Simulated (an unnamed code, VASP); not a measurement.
## WS2 in VASP and in the unnamed code

```
W S
1.0
    -3.18295   -5.51304    0.00000
     3.18295   -5.51304    0.00000
    -1.59148   -2.75652   28.53222
W S
12 24
Cartesian
  -1.5915 -10.1072 18.8109
  0.0000 -7.3507 18.8109
  -3.1830 -7.3507 18.8109
  -1.5915 -4.5942 18.8109
  -3.1830 -9.1884 25.2662
  -1.5915 -6.4319 25.2662
  -1.5915 -11.9449 25.2662
  0.0000 -9.1884 25.2662
  -1.5915 -6.4319 12.3933
  0.0000 -3.6754 12.3933
  0.0000 -9.1884 12.3933
  1.5915 -6.4319 12.3933
  -1.5915 -10.1072 26.8256
  0.0000 -7.3507 26.8256
  -3.1830 -7.3507 26.8256
  -1.5915 -4.5942 26.8256
  -1.5915 -10.1072 13.9531
  0.0000 -7.3507 13.9531
  -3.1830 -7.3507 13.9531
  -1.5915 -4.5942 13.9531
  -3.1830 -9.1884 20.3706
  -1.5915 -6.4319 20.3706
  -1.5915 -11.9449 20.3706
  0.0000 -9.1884 20.3706
  -1.5915 -10.1072 23.7059
  0.0000 -7.3507 23.7059
  -3.1830 -7.3507 23.7059
  -1.5915 -4.5942 23.7059
  -1.5915 -10.1072 10.8340
  0.0000 -7.3507 10.8340
  -3.1830 -7.3507 10.8340
  -1.5915 -4.5942 10.8340
  -1.5915 -6.4319 17.2513
  0.0000 -3.6754 17.2513
  0.0000 -9.1884 17.2513
  1.5915 -6.4319 17.2513
```

Alike in both runs: task single point; functional PBE; k mesh 2 × 2 × 2; occupations gaussian, width 0.05 eV; no spin polarisation.

|  | VASP | unnamed code |
| --- | --- | --- |
| version | VASP 6.6.1 | unnamed code |
| potentials or method | VASP PAW PBE potentials, release 64 (W_sv, S) | scalar-relativistic, plane waves, PAW |
| plane-wave cutoff (eV) | 520 | 420 |
| valence electrons in the cell | 312 | 312 |

```csv
,VASP,unnamed code,unnamed code less VASP
gap on the k mesh at the Fermi level (eV),1.70,1.69,-0.012
rms of the force components (eV/Å),0.083,0.082,-0.0012
```

Atom by atom the forces differ by 0.001 eV/Å (rms over components). The functional is the same, so the differences come from potentials, cutoffs and numerics.

The k mesh is coarse, so the values compare programs but aren't converged. Neither program's run includes spin-orbit coupling.

Run times:

|  | VASP | unnamed code |
| --- | --- | --- |
| wall time | not given | 35 s |
| run on | 1 MPI rank | 4 threads |
| processor | AMD EPYC 7R13 (Zen 3) | Arm Neoverse N1 |
| GPUs | 1 NVIDIA H100 GPU | none |
| launch command | `mpirun -np 1 vasp_std > vasp.out` | `dft run input.yaml --threads 4 --pin off --max-ram 10240MiB --backend cpu --events-out ev --progress --plain --runs-dir out` |

Each run was timed once on a host shared with other jobs, which can slow it. A time includes anything else that the run computed. The unnamed code was a development build. These times show the scale of the cost.
